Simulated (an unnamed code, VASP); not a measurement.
Two plane-wave programs on ZnSe

```
Zn Se
1.0
     0.04645    2.84970    2.84970
     2.84970    0.04645    2.84970
     2.84970    2.84970    0.04645
Zn Se
1 1
Direct
  0.00138 0.00138 0.00138
  0.24862 0.24862 0.24862
```

Alike in both runs: task single point; functional PBEsol; k mesh 9 × 9 × 9; non-collinear spin, spin-orbit coupling.

|  | VASP | unnamed code |
| --- | --- | --- |
| version | VASP 6.6.1 | unnamed code |
| potentials or method | VASP PAW PBE potentials, release 64 (Zn, Se), cutoff 520 eV | plane waves, PAW |
| occupations | gaussian, width 0.01 eV | fixed |
| valence electrons in the cell | 18 | 28 |

```csv
,VASP,unnamed code,unnamed code less VASP
net moment per atom (μB),0.00,0.00,0.000
```

VASP's potentials were made for PBE, not for PBEsol. VASP's potentials hold 18 valence electrons a cell and the unnamed code's 28, so a difference there can come from the potentials and not from the codes.

How long it took:

- unnamed code: 7.2 s of wall time on 4 threads of an Intel Xeon Platinum 8488C (Sapphire Rapids), started by `dft run input.yaml --threads 4 --pin off --max-ram 8192MiB --backend cpu --events-out ev --progress --plain --runs-dir out`.

Each run was timed once on a host shared with other jobs, which can slow it. A time includes anything else that the run computed. The unnamed code was a development build. These times show the scale of the cost.
